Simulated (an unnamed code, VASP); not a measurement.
## Sn2Ge in VASP and in the unnamed code

```xyz
6
Lattice="-2.8230 2.8230 4.7604 2.8230 -2.8230 4.7604 2.8230 2.8230 -4.7604" Properties=species:S:1:pos:R:3 pbc="T T T"
Sn    2.8230    0.0000    4.1542
Sn    2.8230    0.0000    0.6061
Sn    0.0000    0.0000    6.5344
Sn    0.0000    0.0000    2.9863
Ge    0.0000    0.0000    0.0000
Ge    0.0000    2.8230    2.3802
```

Alike in both runs: functional PBE; k mesh 8 × 8 × 8; occupations gaussian, width 0.1 eV; no spin polarisation.

The unnamed code relaxed the structure, and its values are those at the end. VASP's run is a single point on that final structure, the one shown.

|  | VASP | unnamed code |
| --- | --- | --- |
| version | VASP 6.6.1 | unnamed code |
| potentials or method | VASP PAW PBE potentials, release 64 (Sn_d, Ge_d) | scalar-relativistic, plane waves, PAW |
| plane-wave cutoff (eV) | 520 | 420 |
| valence electrons in the cell | 84 | 84 |

VASP gave:

- gap on the k mesh at the Fermi level (eV): none
- pressure (GPa): -0.1

Task: Estimate the unnamed code's values.

Result: gap on the k mesh at the Fermi level (eV): none; pressure (GPa): 0.0.

A gap of «none» marks a metal or a gap that the smearing closes.

Run times:

- unnamed code: 144 s of wall time on 1 thread of an Intel Xeon at 2.7 GHz, started by `dft run input.yaml --threads 1 --pin off --max-ram 2560MiB --backend cpu --events-out ev --progress --plain --runs-dir out`.

Each run was timed once on a shared host, so it is rough. The unnamed code's time covers its whole relaxation, of 4 steps. The unnamed code was a development build. These times show the scale of the cost.
